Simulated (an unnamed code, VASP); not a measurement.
## Two plane-wave programs on Ga

The input INCAR:

```
ALGO = Normal ; EDIFF = 1E-6
ENCUT = 520 ; GGA = CA
GGA_COMPAT = False ; ISIF = 2
ISMEAR = -1 ; LASPH = True
LCHARG = False ; LORBIT = 11
LORBMOM = True ; LREAL = False
LSORBIT = True ; LWAVE = False
MAGMOM = 0 0 0 ; NBANDS = 24
NELM = 150 ; PREC = Accurate
SIGMA = 0.1
```

Contents of KPOINTS:

```
k-points
0
Gamma
  13 13 13
```

Contents of POSCAR:

```
Ga
1.0
    0.0000000000      2.0482379200      2.0482379200
    2.0482379200      0.0000000000      2.0482379200
    2.0482379200      2.0482379200      0.0000000000
Ga
1
Direct
    0.0000000000      0.0000000000      0.0000000000
```

Input for the unnamed code:

```yaml
crystal:
  lattice:
    - [0.0, 2.04823792, 2.04823792]
    - [2.04823792, 0.0, 2.04823792]
    - [2.04823792, 2.04823792, 0.0]
  atoms:
    - { symbol: Ga, position: [0.0, 0.0, 0.0] }
hamiltonian:
  xc: lda
  pseudopotentials:
    kind: paw_fr
    paw:
      Ga: "pseudopotentials/Ga.paw"
basis:
  ecutwfc: 420
  fft_grid_basis: typed
kpoints:
  mp_grid: { grid: [13, 13, 13], shift: [0, 0, 0] }
magnetization:
  noncollinear: true
  spin_orbit: true
scf:
  occupations: { method: fermi_dirac, width: 0.1 }
```

Alike in both runs: task single point; functional LDA; k mesh 13 × 13 × 13; occupations fermi-dirac, width 0.1 eV; non-collinear spin, spin-orbit coupling.

|  | VASP | unnamed code |
| --- | --- | --- |
| version | VASP 6.6.1 | unnamed code |
| potentials or method | VASP PAW LDA potentials, release 64 (Ga_d), cutoff 520 eV | plane waves (420 eV) with PAW, fully relativistic with spin-orbit coupling |
| valence electrons in the cell | 13 | 13 |

```csv
,VASP,unnamed code,unnamed code less VASP
net moment per atom (μB),0.00,0.00,0.000
```

LDA's correlation is that of Perdew and Zunger in VASP and of Perdew and Wang (1992) in the unnamed code.

Cost of the runs:

- unnamed code: 3.1 s of wall time on 2 threads of an Intel Xeon Platinum 8375C (Ice Lake).

Each time is that of a single run on a shared host, so it is rough. A time includes anything else that the run computed. The unnamed code was a development build. These times show the scale of the cost.
